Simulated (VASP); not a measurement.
Wanted: the native input for a VASP 6.6.1 run.

```
Task                   : single point
Functional             : PBE
Potentials or basis    : VASP PAW PBE potentials, release 64 (Ac, Se)
Cutoff                 : 520 eV
k mesh                 : 12 × 12 × 12
Occupations            : gaussian, width 0.1 eV
Spin                   : no spin polarisation
Dipole correction      : no
Further INCAR settings : ALGO = Fast; EDIFF = 1e-06; NBANDS = 16
```

The structure of AcSe lies in POSCAR:

```
AcSe
1.0
    3.8514212280      0.0000000000      0.0000000000
    0.0000000000      3.8514212280      0.0000000000
    0.0000000000      0.0000000000      3.8514212280
Ac Se
1 1
Direct
    0.0000000000      0.0000000000      0.0000000000
    0.5000000000      0.5000000000      0.5000000000
```

One way to write it, as run:

INCAR

```
SYSTEM = AcSe
PREC = Accurate ; ENCUT = 520
EDIFF = 1E-6 ; ISMEAR = 0
SIGMA = 0.1 ; LREAL = .False.
LASPH = .True. ; NELM = 100
ALGO = Fast ; ISIF = 2
LWAVE = .False. ; LCHARG = .False.
GGA = PE ; NBANDS = 16
```

KPOINTS

```
regular mesh
0
Gamma
  12 12 12
  0 0 0
```

Potentials or basis: VASP PAW PBE potentials, release 64 (Ac, Se).

Command:

```console
$ cat potpaw_PBE.64/Ac/POTCAR potpaw_PBE.64/Se/POTCAR > POTCAR
$ mpirun -np 1 vasp_std > vasp.out
```

It gave:

The pressure is -0.2 GPa and the band gap on the k mesh is zero (an odd number of electrons rules out a gap without spin polarisation).

Caveat: spin-orbit coupling is left out, which moves the levels of the heavy elements; an odd number of electrons without spin polarisation forces a metal; a magnetic or distorted state may lie lower.

Wall time 70 s on 1 thread of Intel(R) Xeon(R) 6975P-C (Granite Rapids) (shared host), peak memory 0.24 GiB.
